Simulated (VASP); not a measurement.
# B15As16 (a cell with a defect) in VASP: a series of runs, part 2 of 2

VASP 6.6.1.

## Step 4: Single point, PBE, collinear spin

INCAR

```
SYSTEM = B15As16
PREC = Accurate ; ENCUT = 420
EDIFF = 1E-6 ; ISMEAR = -1
SIGMA = 0.01 ; LREAL = Auto
LASPH = .True. ; NELM = 200
ALGO = Normal ; ISIF = 2
LWAVE = .False. ; LCHARG = .True.
ISPIN = 2 ; MAGMOM = 0.05 0.05 0.05 0.05 0.05 0.05 0.05 0.05 0.05 0.05 0.05 0.05 0.05 0.05 0.05 0.02 0.02 0.02 0.02 0.02 0.14 0.02 0.02 0.02 0.02 0.14 0.15 0.02 0.02 0.14 0.02
LORBIT = 11 ; NUPDOWN = 3.0
GGA = PE ; LELF = .True.
LVHAR = .True. ; NBANDS = 88
GGA_COMPAT = .False.
```

KPOINTS

```
regular mesh
0
Gamma
  1 1 1
  0 0 0
```

POSCAR

```
B15As16
1.0
   -4.8093417967      4.8093417967     -4.8093417967
    4.8093417967      4.8093417967      4.8093417967
    4.8093417967     -4.8093417967     -4.8093417967
B As
15 16
Direct
   -0.0000938477      0.0007557470      0.7506237994
   -0.0004570532      0.2506311203      0.5004889999
   -0.0001398403      0.5009337799      0.2507501691
    0.0006128661      0.7510463323      0.0010097142
    0.2497207546      0.0006801589      0.5005198026
    0.2496497724      0.2507997049      0.2503523541
    0.2500190123      0.5008062988      0.0011096921
    0.2499930478      0.7514326672      0.7507260520
    0.4998448905      0.0008560951      0.2506589616
    0.4999230108      0.2507903801      0.0011058633
    0.5000404886      0.7514682116      0.5005944390
    0.7502856464      0.0013479042      0.0010609397
    0.7503484289      0.2509256493      0.7508738042
    0.7501741199      0.5009195336      0.5006575750
    0.7503922330      0.7510860690      0.2511163010
   -0.0009535540     -0.0001383024     -0.0002157407
    0.0010482862      0.2509453227      0.7508086017
    0.0010142067      0.5010097355      0.5008862530
   -0.0009145427      0.7500406215      0.2498027297
    0.2499852493      0.0019972784      0.7507440278
    0.2456145711      0.2466844589      0.4964045427
    0.2501006194      0.5010942204      0.2517537086
    0.2509522548      0.7507275912      0.0005745986
    0.4999755247      0.0019977543      0.5009231904
    0.4999308038      0.2509741110      0.2517157513
    0.5002398630      0.5009352715      0.0043347830
    0.5001085113      0.7549152834      0.7507981744
    0.7491599731      0.0000223693      0.2499230489
    0.7497616218      0.2516532506      0.0006278793
    0.7539716552      0.5011079678      0.7510433720
    0.7497899512      0.7506991528      0.5014000529
```

Run with:

```sh
$ cat potpaw_PBE.64/B/POTCAR potpaw_PBE.64/As/POTCAR > POTCAR
$ mpirun -np 1 vasp_gam > vasp.out
```

Run time: 5.9 min. Hardware: 1 thread of Intel Xeon 8259CL, shared host; peak memory 0.53 GiB.

Results (log left out):

```
Free energy                                           : -169.7727 eV
Pressure                                              : 1.7 GPa
Largest force                                         : 0.508 eV/Å
Net moment                                            : 3.00 μB per cell
Site moments                                          : B +0.04; As +0.04, +0.22 (each value once) μB
Valence electrons inside the program's atomic spheres : B 1.83, 1.82 (each value once); As 2.90, 2.86, 2.85 (each value once)
```

Forces on the atoms (eV/Å):
```
B    0.001 -0.006  0.007
B    0.055 -0.022  0.024
B   -0.015  0.002 -0.004
B    0.047  0.028 -0.016
B   -0.034 -0.034 -0.050
B   -0.042  0.048  0.022
B    0.016 -0.006  0.057
B    0.015 -0.060  0.016
B   -0.002  0.001 -0.012
B   -0.058 -0.015 -0.021
B   -0.058  0.009  0.010
B    0.016  0.021 -0.037
B   -0.032 -0.049 -0.024
B   -0.029  0.023  0.037
B    0.031  0.034 -0.006
As  -0.049 -0.094  0.067
As  -0.050  0.096 -0.063
As  -0.051  0.065 -0.094
As  -0.058 -0.060  0.090
As   0.064  0.095  0.055
As   0.288  0.297 -0.294
As   0.071 -0.073 -0.093
As  -0.087  0.073 -0.072
As   0.094  0.082  0.071
As   0.106 -0.066 -0.065
As  -0.277  0.274  0.288
As  -0.292 -0.283 -0.282
As  -0.086 -0.077  0.079
As   0.073  0.072  0.083
As   0.265 -0.285  0.296
As   0.078 -0.089 -0.067
```

Caveat: the k points lie up to 0.92 Å⁻¹ apart; the moment is held away from its start; the total moment is fixed, so each spin has its own Fermi level.

## Step 5: Single point, PBE, collinear spin

INCAR

```
PREC     = Accurate       # precision mode
ENCUT    = 420            # plane-wave cutoff, eV
EDIFF    = 1E-6           # SCF threshold, eV
ISMEAR   = 0              # smearing method
SIGMA    = 0.01           # smearing width, eV
LREAL    = Auto         
LASPH    = T              # aspherical terms in the spheres
NELM     = 200            # most SCF steps
ALGO     = Normal         # electronic algorithm
ISIF     = 2              # what is computed and relaxed
LWAVE    = F              # write WAVECAR
LCHARG   = F              # write CHGCAR
ISPIN    = 2              # spin polarisation
MAGMOM   = 0.02 0.02 0 0.02 0 0.02 0 0.02 0.02 0.02 0.02 0 0.02 0 0.02 0.01 0.01 0 0 0.01 0.05 0 0.01 0.01 0.01 0.06 0.06 0.01 0 0.06 0.01 # initial moments
LORBIT   = 11             # projections on sites
NUPDOWN  = 1.0            # fixed moment
GGA      = PE             # functional
NELECT   = 127.0        
NBANDS   = 88             # bands
GGA_COMPAT= F
```

KPOINTS

```
Automatic mesh
0
Gamma
  1 1 1
  0.25 0.25 0.25
```

POSCAR

```
B15As16
1.0
   -4.8093418000      4.8093418000     -4.8093418000
    4.8093418000      4.8093418000      4.8093418000
    4.8093418000     -4.8093418000     -4.8093418000
B As
15 16
Direct
    0.0003074547      0.0003390177      0.7506686748
    0.0020956732      0.2485415293      0.4996215562
    0.0004351767      0.5003789271      0.2506582001
   -0.0012097469      0.7477440788     -0.0026693878
    0.2451095628     -0.0044434346      0.4953537789
    0.2493389323      0.2485127258      0.2523623190
    0.2508714755      0.5004656494      0.0059143583
    0.2538479790      0.7517985963      0.7514868864
    0.5004817006      0.0003637800      0.2506166679
    0.4996871470      0.2530977730      0.0013457722
    0.5011778325      0.7515938302      0.5040435176
    0.7503201313      0.0051959946      0.0005337692
    0.7513279840      0.2531564421      0.7499979500
    0.7557408215      0.5004176207      0.5011893306
    0.7470593255      0.7478549658      0.2489998045
    0.0003957594      0.0006147331      0.0009510962
    0.0006373959      0.2508136807      0.7510792221
    0.0032472532      0.5002289559      0.5001625679
   -0.0024068530      0.7471151251      0.2478673002
    0.2503238033      0.0001615713      0.7501480375
    0.2576653043      0.2523413864      0.5080464324
    0.2499314693      0.5001731055      0.2534714763
    0.2501860174      0.7501071553      0.0008407932
    0.5000360387      0.0002428072      0.5006878060
    0.5008008770      0.2508503403      0.2509236342
    0.4951088763      0.5008840036     -0.0061830696
    0.5061355010      0.7492533290      0.7564380152
    0.7507456763      0.0007917180      0.2507242731
    0.7509027272      0.2537257440      0.0010799530
    0.7435630074      0.5007971941      0.7455535317
    0.7505848086      0.7499493937      0.5005489369
```

Potentials or basis: VASP PAW PBE potentials, release 64 (B, As).

Run with:

```sh
$ cat potpaw_PBE.64/B/POTCAR potpaw_PBE.64/As/POTCAR > POTCAR
$ mpirun -np 1 vasp_std > vasp.out
```

OUTCAR:

```text
PREC = Accurate
   ENCUT = 420
   EDIFF = 1E-6
   ISMEAR = 0
   LREAL = Auto
   LASPH = T
   NELM = 200
   ISIF = 2
   ISPIN = 2
   LORBIT = 11
   NUPDOWN = 1.0
   GGA = PE
   NELECT = 127.0

 ion  position               nearest neighbor table
   1  0.000  0.000  0.751-  31 2.08  16 2.08  17 2.08  20 2.08
   2  0.002  0.249  0.500-  28 2.08  18 2.09  17 2.09  21 2.10
   3  0.000  0.500  0.251-  29 2.07  19 2.07  18 2.07  22 2.07
   4  0.999  0.748  0.997-  23 2.08  16 2.09  19 2.09  30 2.09
   5  0.245  0.996  0.495-  19 2.06  21 2.07  20 2.10  24 2.10
   6  0.249  0.249  0.252-  16 2.08  22 2.09  25 2.09  21 2.10
[... 12 lines left out ...]
  19  0.998  0.747  0.248-   5 2.06   3 2.07   4 2.09  15 2.09
  20  0.250  0.000  0.750-   8 2.08   1 2.08  10 2.09   5 2.10
  21  0.258  0.252  0.508-   5 2.07   2 2.10   6 2.10
  22  0.250  0.500  0.253-   7 2.07   3 2.07  11 2.09   6 2.09
  23  0.250  0.750  0.001-   4 2.08   9 2.08   8 2.09   7 2.10
  24  0.500  0.000  0.501-  11 2.08   9 2.08  13 2.09   5 2.10
  25  0.501  0.251  0.251-  10 2.08   9 2.08   6 2.09  14 2.10
  26  0.495  0.501  0.994-   7 2.07  15 2.09  10 2.10
  27  0.506  0.749  0.756-  12 2.07   8 2.10  11 2.10
  28  0.751  0.001  0.251-   2 2.08   9 2.08  15 2.09  12 2.10
  29  0.751  0.254  0.001-  12 2.07   3 2.07  13 2.09  10 2.09
  30  0.744  0.501  0.746-  14 2.07   4 2.09  13 2.10
  31  0.751  0.750  0.501-  15 2.08   1 2.08  11 2.09  14 2.10

  LATTYP: Found a body centered cubic cell.
 ALAT       =     9.6186836000

  Lattice vectors:

 A1 = (  -4.8093418000,   4.8093418000,  -4.8093418000)
 A2 = (   4.8093418000,   4.8093418000,   4.8093418000)
 A3 = (   4.8093418000,  -4.8093418000,  -4.8093418000)

Analysis of symmetry for initial positions (statically):
=====================================================================
 Subroutine PRICEL returns:
 Original cell was already a primitive cell.

 Routine SETGRP: Setting up the symmetry group for a
 body centered cubic supercell.

[... 231 lines left out ...]
      6      -6.4335      1.00000
[... 67 lines left out ...]
     74       8.2808      0.00000
     75       8.3088      0.00000
 Fermi energy:         6.0523386696

 spin component 2

 k-point     1 :       0.2500    0.2500    0.2500
  band No.  band energies     occupation
      1      -8.5832      1.00000
      2      -8.5656      1.00000
      3      -8.5648      1.00000
      4      -8.0907      1.00000
      5      -6.4365      1.00000
      6      -6.4201      1.00000
[... 67 lines left out ...]
     74       8.3023      0.00000
     75       8.3425      0.00000
 [bands above 75 left out]

------------------------ aborting loop because EDIFF is reached ----------------------------------------

  FORCE on cell =-STRESS in cart. coord.  units (eV):
  Direction    XX          YY          ZZ          XY          YZ          ZX
  --------------------------------------------------------------------------------------
  -------------------------------------------------------------------------------------
  Total       24.8561517     24.8506091     17.9760592     -0.0173251     -0.2848353     -0.1559462
  in kB       89.5009308     89.4809731     64.7273981     -0.0623836     -1.0256224     -0.5615241
  external PRESSURE =      81.2364340 kB  Pullay stress =       0.0000000 kB

 VOLUME and BASIS-vectors are now :
 -----------------------------------------------------------------------------
  energy-cutoff  :      420.00
  volume of cell :      444.96
      direct lattice vectors                 reciprocal lattice vectors
    -4.809341800  4.809341800 -4.809341800     0.000000000  0.103964330 -0.103964330
     4.809341800  4.809341800  4.809341800     0.103964330  0.103964330  0.000000000
     4.809341800 -4.809341800 -4.809341800     0.103964330  0.000000000 -0.103964330

 POSITION                                       TOTAL-FORCE (eV/Angst)
 -----------------------------------------------------------------------------------
      3.61037     -3.60711     -3.61007        -0.001909      0.008145     -0.005880
      3.58809     -1.19745     -1.21761         0.011422      0.010443     -0.004906
      3.60990      1.20309      1.19890        -0.001046     -0.001307      0.000154
      3.58914      3.60318     -6.00387         0.009242     -0.004844      0.005316
      5.99148      3.58446      1.22683         0.000696      0.002472     -0.010134
      1.20972      1.18064     -1.21767         0.009546      0.008011     -0.006225
[... 23 lines left out ...]
      2.41808      2.39893     -4.75317         0.008151     -0.032437      0.027395
      2.40425      4.80927     -2.41037         0.001179     -0.005657     -0.016910
 -----------------------------------------------------------------------------------
    total drift:                                0.060017      0.013661     -0.079170

  FREE ENERGIE OF THE ION-ELECTRON SYSTEM (eV)
  ---------------------------------------------------
  free  energy   TOTEN  =      -159.2983070744 eV

  energy  without entropy=     -159.2983070744  energy(sigma->0) =     -159.29830707

 total charge

# of ion       s       p       d       tot
------------------------------------------
    1        0.652   1.191   0.000   1.842
    2        0.647   1.175   0.000   1.822
    3        0.648   1.217   0.000   1.865
    4        0.647   1.175   0.000   1.822
    5        0.647   1.190   0.000   1.837
    6        0.647   1.174   0.000   1.821
[... 23 lines left out ...]
   30        1.215   1.613   0.065   2.893
   31        1.171   1.673   0.086   2.930
--------------------------------------------------
tot         28.621  44.310   1.299  74.230

 magnetization (x)

# of ion       s       p       d       tot
------------------------------------------
    1        0.001   0.020   0.000   0.021
    2        0.001   0.013   0.000   0.014
    3        0.005  -0.001   0.000   0.004
    4        0.001   0.013   0.000   0.014
    5       -0.001  -0.002   0.000  -0.002
    6        0.001   0.014   0.000   0.015
[... 23 lines left out ...]
   30        0.012   0.070   0.001   0.083
   31        0.000   0.009   0.001   0.011
--------------------------------------------------
tot          0.068   0.519   0.016   0.604
```

OSZICAR:

```text
N       E                     dE             d eps       ncg     rms          rms(c)
DAV:   1     0.407471245245E+03    0.40747E+03   -0.46568E+04   352   0.105E+03
DAV:   2    -0.130940833757E+03   -0.53841E+03   -0.50652E+03   424   0.193E+02
DAV:   3    -0.168650617941E+03   -0.37710E+02   -0.36942E+02   440   0.491E+01
DAV:   4    -0.169385086335E+03   -0.73447E+00   -0.72933E+00   432   0.674E+00
DAV:   5    -0.169412012256E+03   -0.26926E-01   -0.26885E-01   440   0.989E-01    0.193E+01
DAV:   6    -0.160192757741E+03    0.92193E+01   -0.20920E+01   408   0.104E+01    0.958E+00
DAV:   7    -0.159394527181E+03    0.79823E+00   -0.31617E+00   424   0.411E+00    0.375E+00
DAV:   8    -0.159286789386E+03    0.10774E+00   -0.31609E-01   416   0.152E+00    0.122E+00
DAV:   9    -0.159293397578E+03   -0.66082E-02   -0.28423E-02   416   0.497E-01    0.440E-01
DAV:  10    -0.159296053126E+03   -0.26555E-02   -0.11359E-02   432   0.219E-01    0.232E-01
DAV:  11    -0.159297180360E+03   -0.11272E-02   -0.17837E-03   416   0.122E-01    0.133E-01
DAV:  12    -0.159298137141E+03   -0.95678E-03   -0.44659E-03   424   0.122E-01    0.120E-01
DAV:  13    -0.159298250101E+03   -0.11296E-03   -0.13005E-03   424   0.879E-02    0.341E-02
DAV:  14    -0.159298293490E+03   -0.43388E-04   -0.24775E-04   408   0.340E-02    0.221E-02
DAV:  15    -0.159298303869E+03   -0.10379E-04   -0.19678E-05   400   0.115E-02    0.102E-02
DAV:  16    -0.159298306742E+03   -0.28727E-05   -0.58332E-06   400   0.746E-03    0.314E-03
DAV:  17    -0.159298307074E+03   -0.33270E-06   -0.50566E-07   224   0.183E-03
   1 F= -.15929831E+03 E0= -.15929831E+03  d E =-.684237E-19  mag=     1.0000
```

stdout:

```text
POSCAR found type information on POSCAR B As
 POSCAR found :  2 types and      31 ions
 scaLAPACK will be used
 LDA part: xc-table for (Slater+PW92), standard interpolation
 POSCAR, INCAR and KPOINTS ok, starting setup
 FFT: planning ... GRIDC
 FFT: planning ... GRID_SOFT
 FFT: planning ... GRID
 WAVECAR not read
 entering main loop
 the old and the new charge density differ
 old charge density:   125.00000 new  127.00000
    0.193E+01
```

Wall time 8.3 min (1 thread of Intel Xeon 8259CL, shared host); peak memory 0.54 GiB.

Results:

* Free energy: -159.2983 eV
* Largest force: 0.060 eV/Å
* Net moment: 1.00 μB per cell
* Site moments: B +0.02, +0.01, +0.00, -0.00 (each value once); As +0.01, +0.08, +0.09 (each value once) μB
* Valence electrons inside the program's atomic spheres: B 1.84, 1.82, 1.86 (each value once); As 2.93, 2.94, 2.89 (each value once)

Forces on the atoms (eV/Å):
```
B   -0.002  0.008 -0.006
B    0.011  0.010 -0.005
B   -0.001 -0.001  0.000
B    0.009 -0.005  0.005
B    0.001  0.002 -0.010
B    0.010  0.008 -0.006
B    0.004 -0.005  0.019
B    0.004  0.007  0.013
B    0.011 -0.002  0.003
B    0.013  0.000  0.001
B    0.017  0.015  0.014
B    0.011  0.008  0.003
B   -0.001  0.005  0.005
B   -0.003 -0.001  0.014
B   -0.006  0.003 -0.002
As   0.006 -0.006  0.007
As   0.006  0.003 -0.012
As  -0.002 -0.001 -0.001
As  -0.006  0.000  0.008
As  -0.007  0.011 -0.008
As   0.014  0.023 -0.015
As   0.001  0.000  0.004
As  -0.012  0.002 -0.030
As   0.007 -0.017 -0.004
As   0.000  0.010 -0.014
As  -0.043  0.016  0.013
As  -0.038 -0.043 -0.016
As  -0.008  0.000  0.007
As  -0.004 -0.009  0.001
As   0.008 -0.032  0.027
As   0.001 -0.006 -0.017
```

Caveat: the k points lie up to 0.92 Å⁻¹ apart; the cell carries a net charge on a neutralising background, which shifts energy and pressure; the cell is charged against a uniform background, so pressure and absolute levels hang on convention; the total moment is fixed, so each spin has its own Fermi level.

## Step 6: Single point, PBE, collinear spin

INCAR

```
SYSTEM = B15As16
PREC = Accurate
ENCUT = 420
EDIFF = 1E-6
ISMEAR = 0
SIGMA = 0.01
LREAL = Auto
LASPH = .True.
NELM = 200
ALGO = Normal
ISIF = 2
LWAVE = .False.
LCHARG = .False.
ISPIN = 2
MAGMOM = 0.05 0.02 0.03 0.02 0.01 0.03 0.01 0.04 0.03 0.01 0.01 0.01 0.03 0.01 0.04 0.02 0.02 0.01 0.01 0.01 0.12 0.01 0.01 0.01 0.01 0.11 0.11 0.01 0.01 0.12 0.01
LORBIT = 11
NUPDOWN = 2.0
GGA = PE
NELECT = 126.0
NBANDS = 88
GGA_COMPAT = .False.
```

KPOINTS is that of step 5.

POSCAR

```
B15As16
1.0
   -4.8093418000      4.8093418000     -4.8093418000
    4.8093418000      4.8093418000      4.8093418000
    4.8093418000     -4.8093418000     -4.8093418000
B As
15 16
Direct
    0.0006928017      0.0000645163      0.7498754313
   -0.0020608758      0.2470862224      0.4978305593
    0.0007062373      0.5001192983      0.2498718624
    0.0032575910      0.7507053470     -0.0003639431
    0.2474158825     -0.0027069257      0.4976596819
    0.2526532014      0.2521361783      0.2550883432
    0.2503944416      0.4992135623      0.0024855996
    0.2541275420      0.7485265079      0.7499526455
    0.5007060514      0.0003240741      0.2500898278
    0.4996995677      0.2496851326      0.0025511186
    0.5015602444      0.7538189794      0.5005000687
    0.7508364805      0.0030113882     -0.0007842739
    0.7486811303      0.2532889605      0.7499751286
    0.7537335039      0.5010367446      0.5002107128
    0.7471466342      0.7466890403      0.2448223752
    0.0017887681      0.0015203563      0.0017470766
   -0.0006226405      0.2507168469      0.7501568836
    0.0026499403      0.4997536238      0.4995411267
   -0.0013851178      0.7477677175      0.2476004139
    0.2513336399     -0.0013688427      0.7500533862
    0.2498923593      0.2491440612      0.5052720378
    0.2509378642      0.5008652610      0.2523144639
    0.2529998530      0.7499946981      0.0003619218
    0.5000875374      0.0018853471      0.4994495278
    0.5011722415      0.2501588566      0.2521251104
    0.4943260816      0.4933419041     -0.0067543021
    0.5070388468      0.7497985514      0.7495231090
    0.7483401210     -0.0017563892      0.2474006981
    0.7504037394      0.2523118887      0.0004252365
    0.7516787143      0.5060471757      0.7497148611
    0.7499645836      0.7496377414      0.4979355567
```

Potentials or basis: VASP PAW PBE potentials, release 64 (B, As).

Run with:

```sh
$ cat potpaw_PBE.64/B/POTCAR potpaw_PBE.64/As/POTCAR > POTCAR
$ mpirun -np 1 vasp_std > vasp.out
```

Run time: 8 min. Hardware: 1 thread of Intel Xeon 8259CL, shared host; peak memory 0.54 GiB.

Results (log left out):

```
Free energy                                           : -165.3533 eV
Largest force                                         : 0.058 eV/Å
Net moment                                            : 2.00 μB per cell
Site moments                                          : B +0.04, +0.01, +0.02, +0.03 (each value once); As +0.02, +0.17, +0.16, +0.18 (each value once) μB
Valence electrons inside the program's atomic spheres : B 1.82, 1.84, 1.83, 1.81 (each value once); As 2.91, 2.92, 2.87 (each value once)
```

Forces on the atoms (eV/Å):
```
B    0.002 -0.003 -0.001
B   -0.008 -0.005  0.009
B    0.001 -0.005  0.001
B   -0.014  0.014 -0.014
B   -0.014 -0.009 -0.005
B   -0.017 -0.019  0.017
B   -0.008  0.008  0.012
B   -0.009 -0.002 -0.004
B   -0.014 -0.003  0.001
B   -0.019  0.004  0.002
B   -0.024 -0.001 -0.003
B   -0.009 -0.005 -0.015
B   -0.019  0.008 -0.016
B   -0.016  0.014 -0.005
B   -0.004 -0.004 -0.002
As   0.011  0.011 -0.018
As   0.006  0.004  0.015
As   0.017 -0.020  0.005
As   0.004  0.017 -0.005
As   0.007  0.010  0.008
As   0.030  0.025 -0.021
As   0.004  0.000 -0.011
As   0.007 -0.015  0.016
As   0.012  0.000  0.002
As   0.017 -0.001 -0.007
As   0.009  0.010  0.024
As   0.009 -0.015 -0.023
As   0.004  0.004 -0.009
As   0.000  0.000  0.004
As   0.040 -0.022  0.036
As  -0.006  0.002  0.008
```

Caveat: the k points lie up to 0.92 Å⁻¹ apart; the cell carries a net charge on a neutralising background, which shifts energy and pressure; the cell is charged against a uniform background, so pressure and absolute levels hang on convention; the moment is held away from its start; the total moment is fixed, so each spin has its own Fermi level.
